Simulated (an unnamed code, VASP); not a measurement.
## NaH: VASP beside the unnamed code

```xyz
2
Lattice="0.0000 2.3975 2.3975 2.3975 0.0000 2.3975 2.3975 2.3975 0.0000" Properties=species:S:1:pos:R:3 pbc="T T T"
Na    0.0000    0.0000    0.0000
H     2.3975    2.3975    2.3975
```

Alike in both runs: task single point; functional HF; k mesh 4 × 4 × 4; no spin polarisation.

```csv
,VASP,unnamed code
version,VASP 6.6.1,unnamed code
potentials or method,"VASP PAW PBE potentials, release 64 (Na_pv, H)",plane waves
plane-wave cutoff (eV),520,420
occupations,"gaussian, width 0.01 eV",fixed
valence electrons in the cell,8,10
```

|  | VASP | unnamed code | unnamed code less VASP |
| --- | --- | --- | --- |
| gap on the k mesh at the Fermi level (eV) | 11.78 | 11.70 | -0.085 |
| pressure (GPa) | 1.8 | 1.9 | +0.17 |

VASP's potentials were made for PBE, not for HF. VASP's potentials hold 8 valence electrons a cell and the unnamed code's 10, so a difference there can come from the potentials and not from the codes. The unnamed code's warnings: stress exchange threshold loose, stress scf threshold loose.

The k mesh is coarse, so the values compare programs but aren't converged.

Run times:

- unnamed code: 2.6 s of wall time on 4 threads (processor not recorded), started by `dft run input.yaml --threads 4 --pin off --max-ram 3686MiB --backend cpu --events-out ev --progress --plain --runs-dir out`.

Each run was timed once on a host shared with other jobs, which can slow it. A run may also have computed things that aren't shown. The unnamed code was a development build.
